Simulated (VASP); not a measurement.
# Ag (P6_3/mmc) in VASP: a series of runs, part 2 of 2

VASP 6.6.1. The steps go on from the part before.

### 5 Single point, r2SCAN (biaxial strain in the a-b plane: +3.0 %)

The input, POSCAR:

```
Ag
1.0
    2.9907859376      0.0000000000      0.0000000000
   -1.4953929688      2.5900965992      0.0000000000
    0.0000000000      0.0000000000      4.6620838046
Ag
2
Direct
    0.3333333333      0.6666666667      0.2500000000
    0.6666666667      0.3333333333      0.7500000000
```

The input, INCAR.step1:

```
SYSTEM = Ag
ALGO = Normal
EDIFF = 1E-4
ENCUT = 520
GGA = PE
ISMEAR = 0
LASPH = .True.
LCHARG = .False.
LREAL = .False.
LWAVE = .True.
NBANDS = 18
NELM = 100
PREC = Accurate
SIGMA = 0.1
```

The input, INCAR.step2:

```
SYSTEM = Ag
ALGO = Normal
EDIFF = 1E-6
ENCUT = 520
ISIF = 2
ISMEAR = 0
ISTART = 1
LASPH = .True.
LCHARG = .False.
LMIXTAU = .True.
LREAL = .False.
LWAVE = .False.
METAGGA = R2SCAN
NBANDS = 18
NELM = 100
PREC = Accurate
SIGMA = 0.1
```

The input, KPOINTS:

```
k-points
0
Gamma
  24 24 12
  0 0 0
```

Potentials or basis: VASP PAW PBE potentials, release 64 (Ag).

The run is started by

```sh
$ cat potpaw_PBE.64/Ag/POTCAR > POTCAR
$ cp INCAR.step1 INCAR
$ mpirun -np 1 vasp_std > vasp.out
$ cp INCAR.step2 INCAR
$ mpirun -np 1 vasp_std > vasp.out
```

OUTCAR:

```text
SYSTEM = Ag
   EDIFF = 1E-6
   ENCUT = 520
   ISIF = 2
   ISMEAR = 0
   ISTART = 1
   LASPH = .True.
   LREAL = .False.
   METAGGA = R2SCAN
   NELM = 100
   PREC = Accurate

 ion  position               nearest neighbor table
   1  0.333  0.667  0.250-   2 2.90   2 2.90   2 2.90   2 2.90   2 2.90   2 2.90
   2  0.667  0.333  0.750-   1 2.90   1 2.90   1 2.90   1 2.90   1 2.90   1 2.90

  LATTYP: Found a hexagonal cell.
 ALAT       =     2.9907859376
 C/A-ratio  =     1.5588156096

  Lattice vectors:

 A1 = (   2.9907859376,   0.0000000000,   0.0000000000)
[... 676 lines left out ...]
      5       3.1406      2.00000
      6       3.3140      2.00000
[... 10 lines left out ...]
     17      18.3742      0.00000
     18      23.6839      0.00000

 [... further k-points ...]
[... 5 lines left out ...]
  --------------------------------------------------------------------------------------
  -------------------------------------------------------------------------------------
  Total       -1.0697675     -1.0697675     -0.1803431      0.0000000      0.0000000      0.0000000
  in kB      -47.4590018    -47.4590018     -8.0007151      0.0000000      0.0000000      0.0000000
  external PRESSURE =     -34.3062396 kB  Pullay stress =       0.0000000 kB

 VOLUME and BASIS-vectors are now :
 -----------------------------------------------------------------------------
  energy-cutoff  :      520.00
  volume of cell :       36.11
      direct lattice vectors                 reciprocal lattice vectors
     2.990785938  0.000000000  0.000000000     0.334360272  0.193042993  0.000000000
    -1.495392969  2.590096599  0.000000000     0.000000000  0.386085986  0.000000000
     0.000000000  0.000000000  4.662083805     0.000000000  0.000000000  0.214496359

 POSITION                                       TOTAL-FORCE (eV/Angst)
 -----------------------------------------------------------------------------------
     -0.00000      1.72673      1.16552         0.000000     -0.000000      0.000000
      1.49539      0.86337      3.49656        -0.000000      0.000000      0.000000
 -----------------------------------------------------------------------------------
    total drift:                               -0.000000      0.000000     -0.000000

  FREE ENERGIE OF THE ION-ELECTRON SYSTEM (eV)
  ---------------------------------------------------
  free  energy   TOTEN  =       -42.6753196026 eV

  energy  without entropy=      -42.6724731014  energy(sigma->0) =      -42.67389635
```

OUTCAR.step1:

```text
SYSTEM = Ag
   EDIFF = 1E-4
   ENCUT = 520
   GGA = PE
   ISMEAR = 0
   LASPH = .True.
   LREAL = .False.
[... 728 lines left out ...]
     -0.00000      1.72673      1.16552        -0.000000      0.000000      0.000000
      1.49539      0.86337      3.49656         0.000000     -0.000000      0.000000
 -----------------------------------------------------------------------------------
    total drift:                               -0.000000      0.000000     -0.000000

  FREE ENERGIE OF THE ION-ELECTRON SYSTEM (eV)
  ---------------------------------------------------
  free  energy   TOTEN  =        -5.4112771494 eV

  energy  without entropy=       -5.4082663050  energy(sigma->0) =       -5.40977173
```

Run time: 3.5 min. Hardware: 1 thread of Intel Xeon 6975P-C (Granite Rapids), shared host; peak memory 0.34 GiB.

Results:

| Quantity | Value |
| --- | --- |
| Free energy | -42.6753 eV |
| Pressure | -3.4 GPa |
| Band gap on the k mesh | zero (bands 11 and 12 overlap by 7.55 eV) |

Caveat: the cell differs from its parent crystal (biaxial strain in the a-b plane: +3.0 %); the cell stands under tension; the PAW data sets were made with another functional, which shifts forces and pressure a little.

### 6 Relaxation of cell and atoms, r2SCAN, target pressure 90 GPa, at which the enthalpy is minimised

This run uses another cell than the first one, of 12.53 Å³/atom.

The input, POSCAR:

```
Ag
1.0
    2.6064570254      0.0000000000      0.0000000000
   -1.3032285127      2.2572579978      0.0000000000
    0.0000000000      0.0000000000      4.2581709279
Ag
2
Direct
    0.3333333333      0.6666666667      0.2500000000
    0.6666666667      0.3333333333      0.7500000000
```

The input, INCAR.step1:

```
ALGO = Normal
EDIFF = 1E-5
EDIFFG = -0.005
ENCUT = 550
GGA = PE
GGA_COMPAT = False
IBRION = 2
ISIF = 3
ISMEAR = 0
LASPH = True
LCHARG = False
LREAL = False
LWAVE = True
NELM = 120
NELMIN = 4
NSW = 100
PREC = Accurate
SIGMA = 0.1
```

The input, INCAR.step2:

```
ALGO = Normal
EDIFF = 1E-7
EDIFFG = -0.008
ENCUT = 550
GGA_COMPAT = False
IBRION = 2
ISIF = 3
ISMEAR = 0
ISTART = 1
LASPH = True
LCHARG = False
LMIXTAU = True
LREAL = False
LWAVE = False
METAGGA = R2SCAN
NELM = 120
NELMIN = 4
NSW = 70
PREC = Accurate
PSTRESS = 900.0
SIGMA = 0.1
```

The input, KPOINTS:

```
k-points
0
Gamma
  18 18 10
```

Potentials or basis: VASP PAW PBE potentials, release 64 (Ag).

The run is started by

```sh
$ cat potpaw_PBE.64/Ag/POTCAR > POTCAR
$ cp INCAR.step1 INCAR
$ mpirun -np 1 vasp_std > vasp.out
$ cp INCAR.step2 INCAR
$ mpirun -np 1 vasp_std > vasp.out
```

It took 11 min on 1 thread of Intel Xeon 6975P-C (Granite Rapids), shared host; peak memory 0.21 GiB.

Results (log left out):

| Property | Result |
| --- | --- |
| Free energy | -40.7690 eV |
| Relaxed volume | 12.39 Å³/atom |
| Relaxed cell | a = 2.597 Å, b = 2.597 Å, c = 4.243 Å, α = 90.00°, β = 90.00°, γ = 120.00° |
| Space group after relaxing (to 0.1 Å) | P6_3/mmc (No. 194) |
| Energy change on relaxing (the run minimises the enthalpy) | +72.2 meV/atom |
| Ionic steps | 4 |
| Pressure after relaxing | 90.0 GPa |
| Band gap on the k mesh | zero (bands 11 and 12 overlap by 9.71 eV) |

Stress tensor (GPa, compression positive):
```
89.95  0.00  0.00
 0.00 89.95  0.00
 0.00  0.00 90.08
```

Step by step:
```
step  energy change (eV)  largest force (eV/Å)  pressure (GPa)  volume (Å³)
   1              0.0000                0.0000           84.60        25.05
   2              0.9473                0.0000          119.55        23.55
   3              0.1415                0.0000           89.89        24.79
   4              0.1445                0.0000           90.00        24.79
```

Final structure:
```yaml
crystal:
  lattice:
    - [2.59715, 0.00000, 0.00000]
    - [-1.29858, 2.24920, 0.00000]
    - [0.00000, 0.00000, 4.24332]
  atoms:
    - { symbol: Ag, position: [0.33333, 0.66667, 0.25000] }
    - { symbol: Ag, position: [0.66667, 0.33333, 0.75000] }
```

Levels at points of the mesh, in eV from the Fermi level:
```csv
k point,band 9,band 10,band 11,band 12,band 13,band 14
"(0.00, 0.00, 0.00)",-5.57,-3.78,-3.78,-1.40,5.91,16.75
"(0.50, 0.00, 0.00)",-3.41,-3.26,0.11,2.56,8.99,9.14
"(0.00, 0.00, 0.50)",-4.31,-4.31,-4.31,-4.31,14.10,14.10
"(0.50, 0.00, 0.50)",-3.36,-3.36,0.44,0.44,7.05,7.05
```

Caveat: the cell is relaxed towards a set pressure, so the run minimises the enthalpy, not the energy; the PAW data sets were made with another functional, which shifts forces and pressure a little.

### 7 Overview

```tsv
task	cell	k mesh	cutoff (eV)	gap on the mesh (eV)	pressure (GPa)
single point	a = 2.875, b = 2.875, c = 4.794 Å, angles 90.0, 90.0, 120.0°, 2 atoms	24 × 24 × 12	520	none	1.2
single point	a = 2.904, b = 2.904, c = 4.748 Å, angles 90.0, 90.0, 120.0°, 2 atoms	24 × 24 × 12	520	none	0.0
single point	a = 2.933, b = 2.933, c = 4.715 Å, angles 90.0, 90.0, 120.0°, 2 atoms	24 × 24 × 12	520	none	-1.2
single point	a = 2.991, b = 2.991, c = 4.662 Å, angles 90.0, 90.0, 120.0°, 2 atoms	24 × 24 × 12	520	none	-3.4
relaxation of cell and atoms	relaxed to 90 GPa from a = 2.606, b = 2.606, c = 4.258 Å, angles 90.0, 90.0, 120.0°, 2 atoms	18 × 18 × 10	550	none	90.0
```

Alike in all rows: level r2SCAN; potentials or basis VASP PAW PBE potentials, release 64 (Ag); no spin polarisation; smearing gaussian 0.1 eV.

Caveats: the PAW data sets were made with another functional, which shifts forces and pressure a little; the cell stands under tension (at least some runs); the cell is relaxed towards a set pressure, so the run minimises the enthalpy, not the energy (at least some runs).

Absolute energies hang on the potentials; compare differences alone.
